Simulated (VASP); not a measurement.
Here is a VASP 6.6.1 calculation.

The input INCAR:

```
PREC = Accurate
ENCUT = 520
EDIFF = 1E-6
ISMEAR = -1
SIGMA = 0.1
LREAL = False
LASPH = True
NELM = 150
ALGO = Normal
ISIF = 2
LWAVE = False
LCHARG = False
ISPIN = 2
MAGMOM = 2.5 2.5 2.5 2.5
LORBIT = 11
LMAXMIX = 4
LDIPOL = True
IDIPOL = 3
DIPOL = 0.5 0.5 0.500
GGA = PE
NBANDS = 28
```

File KPOINTS:

```
Automatic mesh
0
Gamma
  17 17 1
```

File POSCAR:

```
Fe
1.0
    2.4520239157      0.0000000000      0.0000000000
   -0.8173413052      2.3117903179      0.0000000000
    0.0000000000      0.0000000000     19.0062000000
Fe
4
Direct
    0.2500000000      0.2500000000      0.3421304297
    0.7500000000      0.7500000000      0.4468218618
    0.2500000000      0.2500000000      0.5531781378
    0.7500000000      0.7500000000      0.6578695701
```

Potentials or basis: VASP PAW PBE potentials, release 64 (Fe).

Command:

```bash
$ cat potpaw_PBE.64/Fe/POTCAR > POTCAR
$ mpirun -np 1 vasp_std > vasp.out
```

Task: What does it give for the net moment?

Result: 9.78 μB per cell.

Task: Estimate the largest force.

Result: 0.015 eV/Å.

Task: What does it give for the site moments?

Result: Fe +2.55, +2.28 μB.

Forces on the atoms (eV/Å):
```
Fe   0.000  0.000  0.000
Fe   0.000  0.000 -0.015
Fe   0.000  0.000  0.015
Fe   0.000  0.000  0.000
```

The PBE single point behind this (4 atoms in its input) took 6.6 min of wall time on one MPI rank of Intel Xeon 6975P-C (Granite Rapids). The host was shared, so the time is rough.
